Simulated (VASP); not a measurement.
Write the native input for VASP 6.6.1 that does the following.

```yaml
Task: single point
Functional: r2SCAN
Potentials_or_basis: VASP PAW PBE potentials, release 64 (Fr_sv, Br)
Cutoff: 520 eV
k_mesh: 6 × 6 × 6
Occupations: gaussian, width 0.05 eV
Spin: no spin polarisation
Dipole_correction: no
Further_INCAR_settings: ALGO = Normal; EDIFF = 1e-06; NBANDS = 15
```

The system is FrBr.

```
Fr Br
1.0
     0.00000    4.16596    4.16596
     4.16596    0.00000    4.16596
     4.16596    4.16596    0.00000
Fr Br
1 1
Direct
  0.00000 0.00000 0.00000
  0.25000 0.25000 0.25000
```

These files were run (other wordings do the same):

POSCAR

```
FrBr
1.0
    0.0000000000      4.1659638135      4.1659638135
    4.1659638135      0.0000000000      4.1659638135
    4.1659638135      4.1659638135      0.0000000000
Fr Br
1 1
Direct
    0.0000000000      0.0000000000      0.0000000000
    0.2500000000      0.2500000000      0.2500000000
```

INCAR.step1

```
ALGO = Normal
EDIFF = 1E-4
ENCUT = 520
GGA = PE
ISMEAR = -5
LASPH = True
LCHARG = False
LREAL = False
LWAVE = True
NBANDS = 15
NELM = 100
PREC = Accurate
SIGMA = 0.05
```

INCAR.step2

```
ALGO = Normal
EDIFF = 1E-6
ENCUT = 520
ISIF = 2
ISMEAR = 0
ISTART = 1
LASPH = True
LCHARG = False
LMIXTAU = True
LORBIT = 10
LREAL = False
LWAVE = False
METAGGA = R2SCAN
NBANDS = 15
NELM = 100
PREC = Accurate
SIGMA = 0.05
```

KPOINTS

```
k-points
0
Gamma
  6 6 6
```

Potentials or basis: VASP PAW PBE potentials, release 64 (Fr_sv, Br).

Run with:

```console
$ cat potpaw_PBE.64/Fr_sv/POTCAR potpaw_PBE.64/Br/POTCAR > POTCAR
$ cp INCAR.step1 INCAR
$ mpirun -np 1 vasp_std > vasp.out
$ cp INCAR.step2 INCAR
$ mpirun -np 1 vasp_std > vasp.out
```

It gave:

| Property | Result |
| --- | --- |
| Pressure | 0.0 GPa |
| Band gap on the k mesh | 4.21 eV (least direct gap 4.44 eV) |
| Valence electrons inside the program's atomic spheres | Fr 7.20; Br 4.92 |

Caveat: the PAW data sets were made with another functional, which shifts forces and pressure a little; spin-orbit coupling is left out, which moves the levels of the heavy elements.

Run time: 2.8 min on 1 thread of AMD EPYC 7R13 Processor (Zen 3) (shared host), peak memory 0.35 GiB.
